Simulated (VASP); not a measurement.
# HfN (Imm2) in VASP: notebook

Runs on HfN. Level: PBEsol. Tasks: single point.

Everything below comes from runs of VASP 6.6.1. Logs are shortened: lines on timing, memory, paths and dates and some standing lists are left out, and cuts for length are marked.

## Step 1: The cell of the first run

It takes space group Imm2 (No. 44, orthorhombic). Conventional cell: a = 3.195 Å, b = 4.518 Å, c = 3.195 Å, α = 90.00°, β = 90.00°, γ = 90.00°. Hf (site symmetry mm2) has 6 N at 2.12 to 2.40 Å within 2.8 Å. Within 2.8 Å of N (site symmetry mm2) lie 6 Hf at 2.12 to 2.40 Å.

## Step 2: Single point, PBEsol

Contents of INCAR:

```
PREC     = Accurate       # precision mode
ENCUT    = 520            # plane-wave cutoff, eV
EDIFF    = 1E-6           # SCF threshold, eV
ISMEAR   = 0              # smearing method
SIGMA    = 0.15           # smearing width, eV
LREAL    = F              # projectors in reciprocal space
LASPH    = T              # aspherical terms in the spheres
NELM     = 80             # most SCF steps
ALGO     = Normal         # electronic algorithm
ISIF     = 2              # what is computed and relaxed
LWAVE    = F              # write WAVECAR
LCHARG   = F              # write CHGCAR
GGA      = PS             # functional
NBANDS   = 14             # bands
```

Contents of KPOINTS:

```
Automatic mesh
0
Gamma
  18 18 18
```

Contents of POSCAR:

```
HfN
1.0
    0.0000000000      2.2590000000      2.2590000000
    2.2590000000      0.0000000000      2.2590000000
    2.2590000000      2.2590000000      0.0000000000
Hf N
1 1
Direct
    0.0000000000      0.0000000000      0.0000000000
    0.5626035220      0.5000000000      0.5000000000
```

Potentials or basis: VASP PAW PBE potentials, release 64 (Hf_pv, N).

On the command line:

```sh
$ cat potpaw_PBE.64/Hf_pv/POTCAR potpaw_PBE.64/N/POTCAR > POTCAR
$ mpirun -np 1 vasp_std > vasp.out
```

OUTCAR:

```text
PREC = Accurate
   ENCUT = 520
   EDIFF = 1E-6
   ISMEAR = 0
   LREAL = F
   LASPH = T
   NELM = 80
   ISIF = 2
   GGA = PS

 ion  position               nearest neighbor table
   1  0.000  0.000  0.000-   2 2.12   2 2.12   2 2.27   2 2.27   2 2.40   2 2.40
   2  0.563  0.500  0.500-   1 2.12   1 2.12   1 2.27   1 2.27   1 2.40   1 2.40

  LATTYP: Found a face centered cubic cell.
 ALAT       =     4.5180000000

  Lattice vectors:

 A1 = (   0.0000000000,   2.2590000000,   2.2590000000)
 A2 = (   2.2590000000,   0.0000000000,   2.2590000000)
 A3 = (   2.2590000000,   2.2590000000,   0.0000000000)

Analysis of symmetry for initial positions (statically):
=====================================================================
 Subroutine PRICEL returns:
 Original cell was already a primitive cell.

 Routine SETGRP: Setting up the symmetry group for a
 face centered cubic supercell.

 Subroutine GETGRP returns: Found  4 space group operations
 (whereof  4 operations were pure point group operations)
 out of a pool of 48 trial point group operations.

The static configuration has the point symmetry C_2v.

Analysis of symmetry for dynamics (positions and initial velocities):
=====================================================================
 Subroutine PRICEL returns:
 Original cell was already a primitive cell.

 Routine SETGRP: Setting up the symmetry group for a
 face centered cubic supercell.

 Subroutine GETGRP returns: Found  4 space group operations
 (whereof  4 operations were pure point group operations)
 out of a pool of 48 trial point group operations.

The dynamic configuration has the point symmetry C_2v.

 Subroutine INISYM returns: Found  4 space group operations
 (whereof  4 operations are pure point group operations),
 and found     1 'primitive' translations

----------------------------------------------------------------------------------------

                                     Primitive cell

  volume of cell :      23.0557

  direct lattice vectors                    reciprocal lattice vectors
     0.000000000  2.259000000  2.259000000    -0.221336875  0.221336875  0.221336875
     2.259000000  0.000000000  2.259000000     0.221336875 -0.221336875  0.221336875
     2.259000000  2.259000000  0.000000000     0.221336875  0.221336875 -0.221336875

  length of vectors
     3.194708437  3.194708437  3.194708437     0.383366713  0.383366713  0.383366713

  position of ions in fractional coordinates (direct lattice)
     0.000000000  0.000000000  0.000000000
     0.562603522  0.500000000  0.500000000

  ion indices of the primitive-cell ions
   primitive index   ion index
                 1           1
                 2           2

----------------------------------------------------------------------------------------

 KPOINTS: Automatic mesh

Automatic generation of k-mesh.
 Grid dimensions read from file:
 generate k-points for:   18   18   18

 Generating k-lattice:

  Cartesian coordinates                     Fractional coordinates (reciprocal lattice)
    -0.012296493  0.012296493  0.012296493     0.055555556  0.000000000  0.000000000
     0.012296493 -0.012296493  0.012296493     0.000000000  0.055555556  0.000000000
     0.012296493  0.012296493 -0.012296493     0.000000000  0.000000000  0.055555556

  Length of vectors
     0.021298151  0.021298151  0.021298151

  Shift w.r.t. Gamma in fractional coordinates (k-lattice)
     0.000000000  0.000000000  0.000000000

 Subroutine IBZKPT returns following result:
 ===========================================

 Found    865 irreducible k-points:

 Following reciprocal coordinates:
            Coordinates               Weight
  0.000000  0.000000  0.000000      1.000000
  0.055556  0.000000  0.000000      4.000000
  0.000000  0.055556  0.000000      4.000000
  0.111111  0.000000  0.000000      4.000000
  0.000000  0.111111  0.000000      4.000000
  0.166667  0.000000  0.000000      4.000000
[... 16 lines left out ...]
  0.000000  0.111111  0.055556      4.000000
  0.055556  0.000000  0.111111      8.000000
 [... further k-points ...]
   k-points           NKPTS =    865   k-points in BZ     NKDIM =    865   number of bands    NBANDS=     14
   number of dos      NEDOS =    301   number of ions     NIONS =      2
   total plane-waves  NPLWV =  13824
   dimension x,y,z NGX =    24 NGY =   24 NGZ =   24
   dimension x,y,z NGXF=    48 NGYF=   48 NGZF=   48
   ions per type =               1   1
   NGX,Y,Z   is equivalent  to a cutoff of  12.49, 12.49, 12.49 a.u.
   NGXF,Y,Z  is equivalent  to a cutoff of  24.98, 24.98, 24.98 a.u.
 SYSTEM =  unknown system
   PREC   = accura    normal or accurate (medium, high low for compatibility)
   ISTART =      0    job   : 0-new  1-cont  2-samecut
   ICHARG =      2    charge: 1-file 2-atom 10-const
   ISPIN  =      1    spin polarized calculation?
   LNONCOLLINEAR =      F non collinear calculations
   LSORBIT =      F    spin-orbit coupling
   LASPH  =      T    aspherical Exc in radial PAW
   ENCUT  =  520.0 eV  38.22 Ry    6.18 a.u.   5.94  5.94  5.94*2*pi/ulx,y,z
   NELM   =     80;   NELMIN=  2; NELMDL= -5     # of ELM steps
   EDIFF  = 0.1E-05   stopping-criterion for ELM
   LREAL  =      F    real-space projection
   EDIFFG = 0.1E-04   stopping-criterion for IOM
   NSW    =      0    number of steps for IOM
   IBRION =     -1    ionic relax: 0-MD 1-quasi-New 2-CG
   NFREE  =      0    steps in history (QN), initial steepest desc. (CG)
   ISIF   =      2    stress and relaxation
   ISYM   =      2    0-nonsym 1-usesym 2-fastsym
   POTIM  = 0.5000    time-step for ionic-motion
   TEBEG  =    0.0;   TEEND  =   0.0 temperature during run
   PSTRESS=    0.0 pullay stress
   NELECT =      15.0000    total number of electrons
   NUPDOWN=      -1.0000    fix difference up-down
   EMIN   =  10.00;   EMAX   =-10.00  energy-range for DOS
   EFERMI =   0.00;   METHOD = LEGACY
   ISMEAR =     0;   SIGMA  =   0.15  broadening in eV -4-tet -1-fermi 0-gaus
   EFERMI_NEDOS =   21; number of points for ismear=-14 and -15
   IALGO  =     38    algorithm
   IMIX   =      4    mixing-type and parameters
     AMIX     =   0.40;   BMIX     =  1.00
     AMIX_MAG =   1.60;   BMIX_MAG =  1.00
  volume/ion in A,a.u.               =      11.53        77.79
  Fermi-wavevector in a.u.,A,eV,Ry     =   1.418553  2.680677 27.378918  2.012294
  Thomas-Fermi vector in A             =   2.539667
   LORBIT       =      0    0 simple, 1 ext, 2 COOP (PROOUT), +10 PAW based schemes
   GGA     = PS    functional components
   LHFCALC =     F    Hartree Fock is set to
   AEXX    =    0.0000 exact exchange contribution
   IVDW    =     0    specifies the selected vdW correction
   LEPSILON=     F    determine dielectric tensor
   LRPA    =     F    only Hartree local field effects (RPA)
 non-spin polarized calculation
 Gauss-broadening in eV      SIGMA  =   0.15
  energy-cutoff  :      520.00
  volume of cell :       23.06
 maximum number of plane-waves:       636
   NGX = 11   NGY = 11   NGZ = 11

 number of electron      15.0000000 magnetization

 Free energy of the ion-electron system (eV)
  ---------------------------------------------------
  ext. energy  EPLUGINS =         0.00000000
  ---------------------------------------------------
  free energy    TOTEN  =       -22.76075623 eV

  energy without entropy =      -22.75409374  energy(sigma->0) =      -22.75742498

 E-fermi :   8.1608     XC(G=0): -12.8776

 val. band max:        8.1549043538   @ k =   0.0000   0.2222   0.0000
 cond. band min:       8.1618847631   @ k =   0.1111   0.0556   0.3333
 fundamental gap:      0.0069804092
 Fermi energy:         8.1607838391

 k-point     1 :       0.0000    0.0000    0.0000
  band No.  band energies     occupation
      1     -22.8515      2.00000
      2     -22.8260      2.00000
      3     -22.8062      2.00000
      4      -9.2430      2.00000
      5       4.5899      2.00000
      6       4.6851      2.00000
      7       4.7741      2.00000
      8       7.8301      1.99818
      9       8.4188      0.01501
     10       8.5038      0.00122
     11       9.9136      0.00000
     12      10.4430      0.00000
     13      10.7767      0.00000
     14      17.6448      0.00000

 k-point     2 :       0.0556    0.0000    0.0000
  band No.  band energies     occupation
      1     -22.8779      2.00000
      2     -22.8288      2.00000
      3     -22.8151      2.00000
      4      -9.1715      2.00000
      5       4.2569      2.00000
      6       4.6260      2.00000
      7       4.6712      2.00000
      8       7.9225      1.97536
      9       8.3709      0.04758
     10       8.5022      0.00129
     11      10.1621      0.00000
     12      10.7447      0.00000
     13      10.9939      0.00000
     14      17.8944      0.00000

 k-point     3 :       0.0000    0.0556    0.0000
  band No.  band energies     occupation
      1     -22.8636      2.00000
      2     -22.8458      2.00000
      3     -22.8132      2.00000
      4      -9.1696      2.00000
      5       4.1771      2.00000
      6       4.5927      2.00000
      7       4.8498      2.00000
      8       7.8217      1.99861
      9       8.3362      0.09808
     10       8.5331      0.00045
     11      10.1382      0.00000
     12      10.7021      0.00000
     13      11.1001      0.00000
     14      17.8886      0.00000

 k-point     4 :       0.1111    0.0000    0.0000
  band No.  band energies     occupation
      1     -22.9652      2.00000
      2     -22.8367      2.00000
      3     -22.8277      2.00000
      4      -8.9646      2.00000
      5       3.6224      2.00000
      6       4.2483      2.00000
      7       4.3840      2.00000
      8       8.1864      0.80884
      9       8.3067      0.16893
     10       8.6220      0.00001
     11      10.7929      0.00000
     12      11.4572      0.00000
     13      11.5852      0.00000
     14      18.5977      0.00000

 k-point     5 :       0.0000    0.1111    0.0000
  band No.  band energies     occupation
      1     -22.9515      2.00000
      2     -22.8587      2.00000
      3     -22.8230      2.00000
      4      -8.9574      2.00000
      5       3.4995      2.00000
      6       4.2705      2.00000
      7       4.6671      2.00000
      8       7.8083      1.99911
      9       8.3729      0.04550
     10       8.6422      0.00001
     11      10.7262      0.00000
[... 276 lines left out ...]
 k-point    22 :       0.1111    0.0556    0.0000
  band No.  band energies     occupation
      1     -22.9452      2.00000
      2     -22.8468      2.00000
      3     -22.8271      2.00000
      4      -8.9886      2.00000
      5       3.6044      2.00000
      6       4.3264      2.00000
      7       4.5293      2.00000
      8       7.7697      1.99977
      9       8.6883      0.00000
     10       8.7683      0.00000
     11      10.4111      0.00000
     12      10.9228      0.00000
     13      12.0844      0.00000
     14      18.5210      0.00000

 k-point    23 :       0.0000    0.1111    0.0556
  band No.  band energies     occupation
      1     -22.9199      2.00000
      2     -22.8680      2.00000
      3     -22.8321      2.00000
      4      -8.9892      2.00000
      5       3.5061      2.00000
      6       4.3652      2.00000
      7       4.7283      2.00000
      8       7.8380      1.99766
      9       8.4026      0.02262
     10       8.6219      0.00001
     11      10.4396      0.00000
     12      11.2039      0.00000
     13      11.9895      0.00000
     14      18.5119      0.00000

 k-point    24 :       0.0556    0.0000    0.1111
  band No.  band energies     occupation
      1     -22.9327      2.00000
      2     -22.8617      2.00000
      3     -22.8273      2.00000
      4      -8.9835      2.00000
      5       3.5293      2.00000
      6       4.3754      2.00000
      7       4.6875      2.00000
      8       7.6398      2.00000
      9       8.4941      0.00168
     10       8.8710      0.00000
     11      10.4035      0.00000
     12      10.9252      0.00000
     13      12.1761      0.00000
     14      18.5067      0.00000

 [... further k-points ...]

------------------------ aborting loop because EDIFF is reached ----------------------------------------

  FORCE on cell =-STRESS in cart. coord.  units (eV):
  Direction    XX          YY          ZZ          XY          YZ          ZX
  --------------------------------------------------------------------------------------
  -------------------------------------------------------------------------------------
  Total       -0.6884819      0.3772284      0.3772284      0.0000000     -0.1708069      0.0000000
  in kB      -47.8436662     26.2141796     26.2141796      0.0000000    -11.8696322      0.0000000
  external PRESSURE =       1.5282310 kB  Pullay stress =       0.0000000 kB

 VOLUME and BASIS-vectors are now :
 -----------------------------------------------------------------------------
  energy-cutoff  :      520.00
  volume of cell :       23.06
      direct lattice vectors                 reciprocal lattice vectors
     0.000000000  2.259000000  2.259000000    -0.221336875  0.221336875  0.221336875
     2.259000000  0.000000000  2.259000000     0.221336875 -0.221336875  0.221336875
     2.259000000  2.259000000  0.000000000     0.221336875  0.221336875 -0.221336875

 POSITION                                       TOTAL-FORCE (eV/Angst)
 -----------------------------------------------------------------------------------
      0.00000      0.00000      0.00000        -0.000000      1.607518      1.607518
      2.25900      2.40042      2.40042         0.000000     -1.607518     -1.607518
 -----------------------------------------------------------------------------------
    total drift:                                0.000000     -0.000196     -0.000196

  FREE ENERGIE OF THE ION-ELECTRON SYSTEM (eV)
  ---------------------------------------------------
  free  energy   TOTEN  =       -22.7607562331 eV

  energy  without entropy=      -22.7540937365  energy(sigma->0) =      -22.75742498
```

Run time: 72 s. Hardware: 1 thread of Intel Xeon 6975P-C (Granite Rapids), shared host; peak memory 0.38 GiB.

What came out:

| Property | Result |
| --- | --- |
| Free energy | -22.7608 eV |
| Pressure | 0.2 GPa |
| Largest force | 2.273 eV/Å |
| Band gap on the k mesh | zero (an odd number of electrons rules out a gap without spin polarisation) |

Forces on the atoms (eV/Å):
```
Hf   0.000  1.608  1.608
N    0.000 -1.608 -1.608
```

Stress tensor (GPa, compression positive):
```
-4.78  0.00  0.00
 0.00  2.62 -1.19
 0.00 -1.19  2.62
```

Caveat: the cell differs from its parent crystal (all N atoms moved -0.200 Å, as atom 2 towards its neighbour atom 2 (N) at 3.195 Å); the stress differs along the axes, from -5 to 3 GPa; the PAW data sets were made with another functional, which shifts forces and pressure a little; spin-orbit coupling is left out, which moves the levels of the heavy elements; an odd number of electrons without spin polarisation forces a metal; a magnetic or distorted state may lie lower.

## Step 3: Single point, PBEsol

Contents of INCAR:

```
  PREC = Accurate
  ENCUT = 520
  EDIFF = 1E-6
  ISMEAR = 0
  SIGMA = 0.15
  LREAL = F
  LASPH = T
  NELM = 80
  ALGO = Normal
  ISIF = 2
  LWAVE = F
  LCHARG = F
  GGA = PS
  NBANDS = 14
```

KPOINTS is that of step 2.

Changes to POSCAR since step 2:

```diff
@@ -9,2 +9,2 @@
     0.0000000000      0.0000000000      0.0000000000
-    0.5626035220      0.5000000000      0.5000000000
+    0.4530473585      0.5000000000      0.5000000000
```

Potentials or basis: VASP PAW PBE potentials, release 64 (Hf_pv, N).

On the command line:

```sh
$ cat potpaw_PBE.64/Hf_pv/POTCAR potpaw_PBE.64/N/POTCAR > POTCAR
$ mpirun -np 1 vasp_std > vasp.out
```

Wall time 69 s (1 thread of Intel Xeon 6975P-C (Granite Rapids), shared host); peak memory 0.39 GiB.

It converged, with:

```yaml
Free_energy: -22.8602 eV
Pressure: -2.2 GPa
Largest_force: 1.707 eV/Å
Band_gap_on_the_k_mesh: zero (an odd number of electrons rules out a gap without spin polarisation)
```

Forces in eV/Å, atoms in the order of the input:
```
Hf   0.000 -1.207 -1.207
N    0.000  1.207  1.207
```

Stress tensor (GPa, compression positive):
```
-4.96  0.00  0.00
 0.00 -0.76 -0.67
 0.00 -0.67 -0.76
```

Levels at points of the mesh, in eV from the Fermi level:
```
           k point  band 4  band 5  band 6  band 7  band 8  band 9  band 10  band 11  band 12  band 13
(0.00, 0.00, 0.00)  -17.42   -3.34   -3.29   -3.22   -0.35    0.03     0.07     1.78     2.13     2.34
(0.50, 0.00, 0.00)  -14.70   -8.84   -6.20   -6.14    3.15    3.70     3.81     4.59     8.73     8.98
(0.00, 0.50, 0.00)  -14.66   -8.87   -6.12   -6.04    3.23    3.44     3.73     4.44     8.52     8.84
(0.50, 0.50, 0.00)  -16.28   -5.35   -4.50   -3.67   -2.92    4.20     5.47     5.56     5.58     7.25
(0.00, 0.50, 0.50)  -16.29   -5.38   -4.79   -3.73   -2.55    4.24     5.46     5.57     5.59     8.00
```

Caveat: the cell differs from its parent crystal (all N atoms moved +0.150 Å, as atom 2 towards its neighbour atom 2 (N) at 3.195 Å); the PAW data sets were made with another functional, which shifts forces and pressure a little; spin-orbit coupling is left out, which moves the levels of the heavy elements; an odd number of electrons without spin polarisation forces a metal; a magnetic or distorted state may lie lower.
